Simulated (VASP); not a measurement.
# Mg3NbO2 (P-6m2) in VASP: single point with PBE

Aim: the single point of Mg3NbO2 with PBE.

All numbers are computed with VASP 6.6.1; they aren't measurements. Logs are shortened: lines on timing, memory, paths and dates and some standing lists are left out, and cuts for length are marked.

## 1. The cell of the first run

The structure is hexagonal, space group P-6m2 (No. 187). Conventional cell: a = 4.741 Å, b = 4.741 Å, c = 4.213 Å, α = 90.00°, β = 90.00°, γ = 120.00°. Within 2.0 Å of Mg (site symmetry mm2) lie 1 O at 1.53 Å. Nb (site symmetry -6m2) has 5 O at 2.11 to 2.74 Å and 6 Mg at 2.60 Å within 2.8 Å. O (site symmetry -6m2) has 3 Mg at 1.53 Å within 2.0 Å. O (site symmetry -6m2) has 3 Nb at 2.74 Å and 12 Mg at 3.18 Å and 6 O at 3.45 Å within 3.6 Å.

The cell was generated, and may not be a known phase.

## 2. Single point, PBE, collinear spin, zero start

INCAR reads:

```
SYSTEM = Mg3NbO2
PREC = Accurate
ENCUT = 600
EDIFF = 1E-6
ISMEAR = 0
SIGMA = 0.1
LREAL = .False.
LASPH = .True.
NELM = 200
ALGO = Normal
ISIF = 2
LWAVE = .False.
LCHARG = .False.
ISPIN = 2
MAGMOM = 0 0 0 0 0 0
LORBIT = 11
LMAXMIX = 4
GGA = PE
NBANDS = 28
GGA_COMPAT = .False.
```

KPOINTS reads:

```
Automatic mesh
0
Gamma
  6 6 4
  0 0 0
```

POSCAR reads:

```
Mg3NbO2
1.0
    4.7412716900      0.0000000000      0.0000000000
   -2.3706358500      4.1060617300      0.0000000000
    0.0000000000      0.0000000000      4.2129304000
Mg Nb O
3 1 2
Direct
    0.5197700900      0.4802299100      0.5000000000
    0.5197700900      0.0395401900      0.5000000000
    0.9604598100      0.4802299100      0.5000000000
    0.3333333300      0.6666666700      0.0000000000
    0.3333333300      0.6666666700      0.5000000000
    0.0000000000      0.0000000000      0.0000000000
```

Potentials or basis: VASP PAW PBE potentials, release 64 (Mg, Nb_sv, O).

On the command line:

```bash
> cat potpaw_PBE.64/Mg/POTCAR potpaw_PBE.64/Nb_sv/POTCAR potpaw_PBE.64/O/POTCAR > POTCAR
> mpirun -np 1 vasp_std > vasp.out
```

OUTCAR:

```text
SYSTEM = Mg3NbO2
   PREC = Accurate
   ENCUT = 600
   EDIFF = 1E-6
   ISMEAR = 0
   LREAL = .False.
   LASPH = .True.
   NELM = 200
   ISIF = 2
   ISPIN = 2
   LORBIT = 11
   GGA = PE

 ion  position               nearest neighbor table
   1  0.520  0.480  0.500-   5 1.53   3 2.09   2 2.09   4 2.60   4 2.60   3 2.65   2 2.65
   2  0.520  0.040  0.500-   5 1.53   3 2.09   1 2.09   4 2.60   4 2.60   3 2.65   1 2.65
   3  0.960  0.480  0.500-   5 1.53   2 2.09   1 2.09   4 2.60   4 2.60   2 2.65   1 2.65
   4  0.333  0.667  0.000-   5 2.11   5 2.11   3 2.60   3 2.60   2 2.60   2 2.60   1 2.60   1 2.60

   5  0.333  0.667  0.500-   3 1.53   2 1.53   1 1.53   4 2.11   4 2.11
   6  0.000  0.000  0.000-

  LATTYP: Found a hexagonal cell.
 ALAT       =     4.7412716900
 C/A-ratio  =     0.8885654895

  Lattice vectors:

 A1 = (   4.7412716900,   0.0000000000,   0.0000000000)
 A2 = (  -2.3706358500,   4.1060617300,   0.0000000000)
 A3 = (   0.0000000000,   0.0000000000,   4.2129304000)

Analysis of symmetry for initial positions (statically):
=====================================================================
 Subroutine PRICEL returns:
 Original cell was already a primitive cell.

 Routine SETGRP: Setting up the symmetry group for a
 hexagonal supercell.

 Subroutine GETGRP returns: Found 12 space group operations
 (whereof 12 operations were pure point group operations)
 out of a pool of 24 trial point group operations.

The static configuration has the point symmetry D_3h.

Analysis of symmetry for dynamics (positions and initial velocities):
=====================================================================
 Subroutine PRICEL returns:
 Original cell was already a primitive cell.

 Routine SETGRP: Setting up the symmetry group for a
 hexagonal supercell.

 Subroutine GETGRP returns: Found 12 space group operations
 (whereof 12 operations were pure point group operations)
 out of a pool of 24 trial point group operations.

The dynamic configuration has the point symmetry D_3h.

Analysis of structural, dynamic, and magnetic symmetry:
=====================================================================
 Subroutine PRICEL returns:
 Original cell was already a primitive cell.

 Routine SETGRP: Setting up the symmetry group for a
 hexagonal supercell.

 Subroutine GETGRP returns: Found 12 space group operations
 (whereof 12 operations were pure point group operations)
 out of a pool of 24 trial point group operations.

The overall configuration has the point symmetry D_3h.

 Subroutine INISYM returns: Found 12 space group operations
 (whereof 12 operations are pure point group operations),
 and found     1 'primitive' translations

----------------------------------------------------------------------------------------

                                     Primitive cell

  volume of cell :      82.0171

  direct lattice vectors                    reciprocal lattice vectors
     4.741271690  0.000000000  0.000000000     0.210913878  0.121771185  0.000000000
    -2.370635850  4.106061730  0.000000000     0.000000000  0.243542369  0.000000000
     0.000000000  0.000000000  4.212930400     0.000000000  0.000000000  0.237364472

  length of vectors
     4.741271690  4.741271693  4.212930400     0.243542369  0.243542369  0.237364472

  position of ions in fractional coordinates (direct lattice)
     0.519770090  0.480229910  0.500000000
     0.519770090  0.039540190  0.500000000
     0.960459810  0.480229910  0.500000000
     0.333333330  0.666666670  0.000000000
     0.333333330  0.666666670  0.500000000
     0.000000000  0.000000000  0.000000000

  ion indices of the primitive-cell ions
   primitive index   ion index
                 1           1
                 2           2
                 3           3
                 4           4
                 5           5
                 6           6

[... 27 lines left out ...]
            Coordinates               Weight
  0.000000  0.000000  0.000000      1.000000
  0.166667  0.000000  0.000000      6.000000
  0.333333  0.000000  0.000000      6.000000
  0.500000  0.000000  0.000000      3.000000
  0.166667  0.166667  0.000000      6.000000
  0.333333  0.166667  0.000000     12.000000
[... 13 lines left out ...]
  0.333333  0.166667  0.500000     12.000000
  0.333333  0.333333  0.500000      2.000000
   k-points           NKPTS =     21   k-points in BZ     NKDIM =     21   number of bands    NBANDS=     28
   number of dos      NEDOS =    301   number of ions     NIONS =      6
   total plane-waves  NPLWV =  57600
   dimension x,y,z NGX =    40 NGY =   40 NGZ =   36
   dimension x,y,z NGXF=    80 NGYF=   80 NGZF=   72
   ions per type =               3   1   2
   NGX,Y,Z   is equivalent  to a cutoff of  14.03, 14.03, 14.21 a.u.
   NGXF,Y,Z  is equivalent  to a cutoff of  28.05, 28.05, 28.41 a.u.
 SYSTEM =  Mg3NbO2
   PREC   = accura    normal or accurate (medium, high low for compatibility)
   ISTART =      0    job   : 0-new  1-cont  2-samecut
   ICHARG =      2    charge: 1-file 2-atom 10-const
   ISPIN  =      2    spin polarized calculation?
   LNONCOLLINEAR =      F non collinear calculations
   LSORBIT =      F    spin-orbit coupling
   LASPH  =      T    aspherical Exc in radial PAW
   ENCUT  =  600.0 eV  44.10 Ry    6.64 a.u.   9.47  9.47  8.41*2*pi/ulx,y,z
   NELM   =    200;   NELMIN=  2; NELMDL= -5     # of ELM steps
   EDIFF  = 0.1E-05   stopping-criterion for ELM
   LREAL  =      F    real-space projection
   EDIFFG = 0.1E-04   stopping-criterion for IOM
   NSW    =      0    number of steps for IOM
   IBRION =     -1    ionic relax: 0-MD 1-quasi-New 2-CG
   NFREE  =      0    steps in history (QN), initial steepest desc. (CG)
   ISIF   =      2    stress and relaxation
   ISYM   =      2    0-nonsym 1-usesym 2-fastsym
   POTIM  = 0.5000    time-step for ionic-motion
   TEBEG  =    0.0;   TEEND  =   0.0 temperature during run
   PSTRESS=    0.0 pullay stress
   NELECT =      31.0000    total number of electrons
   NUPDOWN=      -1.0000    fix difference up-down
   EMIN   =  10.00;   EMAX   =-10.00  energy-range for DOS
   EFERMI =   0.00;   METHOD = LEGACY
   ISMEAR =     0;   SIGMA  =   0.10  broadening in eV -4-tet -1-fermi 0-gaus
   EFERMI_NEDOS =   21; number of points for ismear=-14 and -15
   IALGO  =     38    algorithm
   IMIX   =      4    mixing-type and parameters
     AMIX     =   0.40;   BMIX     =  1.00
     AMIX_MAG =   1.60;   BMIX_MAG =  1.00
  volume/ion in A,a.u.               =      13.67        92.25
  Fermi-wavevector in a.u.,A,eV,Ry     =   1.183661  2.236794 19.062476  1.401052
  Thomas-Fermi vector in A             =   2.319891
   LORBIT       =     11    0 simple, 1 ext, 2 COOP (PROOUT), +10 PAW based schemes
   GGA     = PE    functional components
   LHFCALC =     F    Hartree Fock is set to
   AEXX    =    0.0000 exact exchange contribution
   IVDW    =     0    specifies the selected vdW correction
   LEPSILON=     F    determine dielectric tensor
   LRPA    =     F    only Hartree local field effects (RPA)
 spin polarized calculation
 Gauss-broadening in eV      SIGMA  =   0.10
  energy-cutoff  :      600.00
  volume of cell :       82.02
 maximum number of plane-waves:      2777
 NGX is ok and might be reduce to    40

 number of electron      31.0000005 magnetization      -0.0000297

 number of electron      31.0000005 magnetization       0.0000009

 Free energy of the ion-electron system (eV)
  ---------------------------------------------------
  ext. energy  EPLUGINS =         0.00000000
  ---------------------------------------------------
  free energy    TOTEN  =       -13.03678034 eV

  energy without entropy =      -13.02914377  energy(sigma->0) =      -13.03296206

 E-fermi :   6.2121     XC(G=0): -10.3377

 val. band max:        6.1776288442   @ k =   0.1667   0.1667   0.5000
 cond. band min:       6.2694806370   @ k =   0.5000   0.0000   0.0000
 fundamental gap:      0.0918517927
 Fermi energy:         6.2120696741

 spin component 1

 k-point     1 :       0.0000    0.0000    0.0000
  band No.  band energies     occupation
      1     -49.1085      1.00000
      2     -25.4980      1.00000
      3     -25.2544      1.00000
      4     -25.2544      1.00000
      5     -16.8137      1.00000
      6     -11.1240      1.00000
[... 619 lines left out ...]
     26      14.8051      0.00000
     27      15.5844      0.00000
 Fermi energy:         6.2120696741

 spin component 2

 k-point     1 :       0.0000    0.0000    0.0000
  band No.  band energies     occupation
      1     -49.1085      1.00000
      2     -25.4980      1.00000
      3     -25.2544      1.00000
      4     -25.2544      1.00000
      5     -16.8137      1.00000
      6     -11.1240      1.00000
[... 619 lines left out ...]
     26      14.8051      0.00000
     27      15.5844      0.00000
 [bands above 27 left out]

------------------------ aborting loop because EDIFF is reached ----------------------------------------

  FORCE on cell =-STRESS in cart. coord.  units (eV):
  Direction    XX          YY          ZZ          XY          YZ          ZX
  --------------------------------------------------------------------------------------
  -------------------------------------------------------------------------------------
  Total       45.6189716     45.6189716     14.6541973     -0.0000001      0.0000000      0.0000000
  in kB      891.1513559    891.1513560    286.2648437     -0.0000011      0.0000000      0.0000000
  external PRESSURE =     689.5225185 kB  Pullay stress =       0.0000000 kB

 VOLUME and BASIS-vectors are now :
 -----------------------------------------------------------------------------
  energy-cutoff  :      600.00
  volume of cell :       82.02
      direct lattice vectors                 reciprocal lattice vectors
     4.741271690  0.000000000  0.000000000     0.210913878  0.121771185  0.000000000
    -2.370635850  4.106061730  0.000000000     0.000000000  0.243542369  0.000000000
     0.000000000  0.000000000  4.212930400     0.000000000  0.000000000  0.237364472

 POSITION                                       TOTAL-FORCE (eV/Angst)
 -----------------------------------------------------------------------------------
      1.32592      1.97185      2.10647         5.446209     -3.144370     -0.000000
      2.37064      0.16235      2.10647        -0.000000      6.288741     -0.000000
      3.41535      1.97185      2.10647        -5.446209     -3.144370     -0.000000
     -0.00000      2.73737      0.00000        -0.000000      0.000000      0.000000
     -0.00000      2.73737      2.10647        -0.000000      0.000000      0.000000
      0.00000      0.00000      0.00000        -0.000000      0.000000      0.000000
 -----------------------------------------------------------------------------------
    total drift:                                0.000084     -0.000049     -0.000000

  FREE ENERGIE OF THE ION-ELECTRON SYSTEM (eV)
  ---------------------------------------------------
  free  energy   TOTEN  =       -13.0367803415 eV

  energy  without entropy=      -13.0291437729  energy(sigma->0) =      -13.03296206

 total charge

# of ion       s       p       d       tot
------------------------------------------
    1        0.336   0.373   0.137   0.846
    2        0.336   0.373   0.137   0.846
    3        0.336   0.373   0.137   0.846
    4        2.143   5.956   2.738  10.836
    5        1.614   3.894   0.000   5.508
    6        1.610   3.133   0.000   4.743
--------------------------------------------------
tot          6.376  14.102   3.149  23.627

 magnetization (x)

# of ion       s       p       d       tot
------------------------------------------
    1        0.000   0.000   0.000   0.000
    2        0.000   0.000   0.000   0.000
    3        0.000   0.000   0.000   0.000
    4        0.000  -0.000   0.000   0.000
    5       -0.000  -0.000   0.000  -0.000
    6       -0.000  -0.000   0.000  -0.000
--------------------------------------------------
tot         -0.000  -0.000   0.000   0.000
```

Run time: 2.4 min. Hardware: 1 thread of Intel Xeon (Emerald Rapids), shared host; peak memory 0.33 GiB.

Results:

| Quantity | Value |
| --- | --- |
| Free energy | -13.0368 eV |
| Pressure | 69.0 GPa |
| Largest force | 6.289 eV/Å |
| Net moment | 0.00 μB per cell |
| Valence electrons inside the program's atomic spheres | Mg 0.85; Nb 10.84; O 5.51, 4.74 |

Forces on the atoms (eV/Å):
```
Mg   5.446 -3.144  0.000
Mg   0.000  6.289  0.000
Mg  -5.446 -3.144  0.000
Nb   0.000  0.000  0.000
O    0.000  0.000  0.000
O    0.000  0.000  0.000
```

Stress tensor (GPa, compression positive):
```
89.12  0.00  0.00
 0.00 89.12  0.00
 0.00  0.00 28.63
```

Caveat: the k points lie up to 0.37 Å⁻¹ apart; no moment was typed at the start, so none could form; forces of over 1 eV/Å act on the atoms, so gaps and moduli don't describe the material at rest.
